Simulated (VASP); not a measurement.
A run of VASP 6.6.1:

Contents of INCAR:

```
PREC = Accurate
ENCUT = 520
EDIFF = 1E-6
ISMEAR = 0
SIGMA = 0.02
LREAL = Auto
LASPH = T
NELM = 120
ALGO = Normal
ISIF = 2
LWAVE = F
LCHARG = T
GGA = PE
LVHAR = T
NELECT = 312.0
NBANDS = 182
GGA_COMPAT = F
KPAR = 2
NCORE = 2
```

Contents of KPOINTS:

```
Automatic mesh
0
Gamma
  2 2 2
```

File POSCAR:

```
Ba8Ti8O23
1.0
    7.9682000000      0.0000000000      0.0000000000
    0.0000000000      5.6741000000      5.6916000000
    0.0000000000     -5.6741000000      5.6916000000
Ba Ti O
8 8 23
Direct
    0.0053775006      0.0012723306      0.0062898664
    0.0041866419     -0.0009390952      0.4989985161
    0.0102629201      0.5085801943      0.0085763170
    0.0053974549      0.5063500535      0.5012112650
    0.4889218393     -0.0009942034      0.0067895861
    0.4893325971     -0.0027287384      0.4972583961
    0.4893226827      0.5055180565      0.0054528480
    0.4889598655      0.5068593124      0.4989778863
    0.2426583168      0.2583570175      0.2568940542
    0.2398325845      0.2588710244      0.7588341903
    0.2417813308      0.7595292249      0.2594678936
    0.2424853794      0.7569309213      0.7582987153
    0.7462114405      0.2663209351      0.2728084837
    0.7349181747      0.2347123885      0.7345946605
    0.7422447981      0.7620237214      0.2619422987
    0.7461450516      0.7728683249      0.7663131003
   -0.0041333049      0.2460719444      0.2392058334
    0.2519241485      0.2443065979      0.4853999872
    0.2517468186      0.4920677976      0.2510304525
    0.0077969930      0.2367570680      0.7368680989
    0.2507709395      0.2442546314      0.9919506536
    0.2506577395      0.4920030035      0.7441978890
    0.0055529480      0.7477381027      0.2477169539
    0.2513684395      0.7474652801      0.4934780399
    0.2513420848      0.9935201695      0.2474177039
   -0.0040927688      0.7393474999      0.7460068820
    0.2517113024      0.7510617398      0.9920333477
    0.2520083582      0.9854343647      0.7442651925
    0.5128453101      0.2457141075      0.2375524607
    0.7512382972      0.2676236786      0.5015175120
    0.7526830401      0.4923234577      0.2456157860
    0.5010323536      0.2377680904      0.7376122947
    0.7539126779      0.3870422086      0.8864782425
    0.5051436962      0.7475540521      0.2474805603
    0.7524079466      0.7441065816      0.4969614837
    0.7524000402      0.9970334439      0.2440564079
    0.5128953842      0.7374900950      0.7457044373
    0.7527349966      0.7457322883      0.9923160637
    0.7510702543      1.0015494400      0.7675731266
```

Potentials or basis: VASP PAW PBE potentials, release 64 (Ba_sv, Ti_sv, O).

Launch:

```bash
$ cat potpaw_PBE.64/Ba_sv/POTCAR potpaw_PBE.64/Ti_sv/POTCAR potpaw_PBE.64/O/POTCAR > POTCAR
$ mpirun -np 4 vasp_std > vasp.out
```

Hardware: 4 MPI ranks on Oxide Virtual Turin-like Processor, with other jobs on the host.

Q: How long does it take, and how much memory?

A: It took 13 min on 4 MPI ranks on Oxide Virtual Turin-like Processor (shared host), peak memory 0.48 GiB a rank. Counts: scf iterations 19, k points 8.
